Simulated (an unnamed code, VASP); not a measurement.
# One calculation of Mg5ZnO6, two programs

```
Mg Zn O
1.0
     3.01871    0.00000    0.00000
     0.00000    3.01871    0.00000
     0.00000    0.00000   12.79941
Mg Zn O
5 1 6
Direct
  0.00000 0.00000 0.66558
  0.50000 0.50000 0.50000
  0.00000 0.00000 0.33442
  0.50000 0.50000 0.16681
  0.50000 0.50000 0.83319
  0.00000 0.00000 0.00000
  0.00000 0.00000 0.50000
  0.50000 0.50000 0.33402
  0.00000 0.00000 0.16913
  0.50000 0.50000 0.00000
  0.00000 0.00000 0.83087
  0.50000 0.50000 0.66598
```

Alike in both runs: functional PBE; k mesh 6 × 6 × 2; occupations gaussian, width 0.1 eV; no spin polarisation.

The unnamed code relaxed the structure, and its values are those at the end. VASP's run is a single point on that final structure, the one shown.

|  | VASP | unnamed code |
| --- | --- | --- |
| version | VASP 6.6.1 | unnamed code |
| potentials or method | VASP PAW PBE potentials, release 64 (Mg, Zn, O) | scalar-relativistic, plane waves, PAW |
| plane-wave cutoff (eV) | 520 | 420 |
| valence electrons in the cell | 58 | 98 |

```csv
,VASP,unnamed code,unnamed code less VASP
gap on the k mesh at the Fermi level (eV),2.65,2.68,+0.027
least direct gap on the mesh (eV),3.45,3.47,+0.017
pressure (GPa),-0.5,0.0,+0.45
rms of the force components (eV/Å),0.007,0.003,-0.0041
```

With one functional, cell and mesh, what is left measures potentials, basis and numerics. VASP's potentials hold 58 valence electrons a cell and the unnamed code's 98, so a difference there can come from the potentials and not from the codes.

Time and hardware:

|  | unnamed code | VASP |
| --- | --- | --- |
| wall time | 163 s | not given |
| run on | 1 thread | 1 core |
| processor | Intel Xeon at 2.5 GHz (Skylake/Cascade Lake) | AMD EPYC 7R13 (Zen 3) |
| launch command | `dft run input.yaml --threads 1 --pin off --max-ram 2560MiB --backend cpu --events-out ev --progress --plain --runs-dir out` | `mpirun -np 1 vasp_std > vasp.out` |

Each run was timed once on a shared host, so it is rough. The unnamed code's time covers its whole relaxation, of 8 steps. The unnamed code was a development build. These times show the scale of the cost.
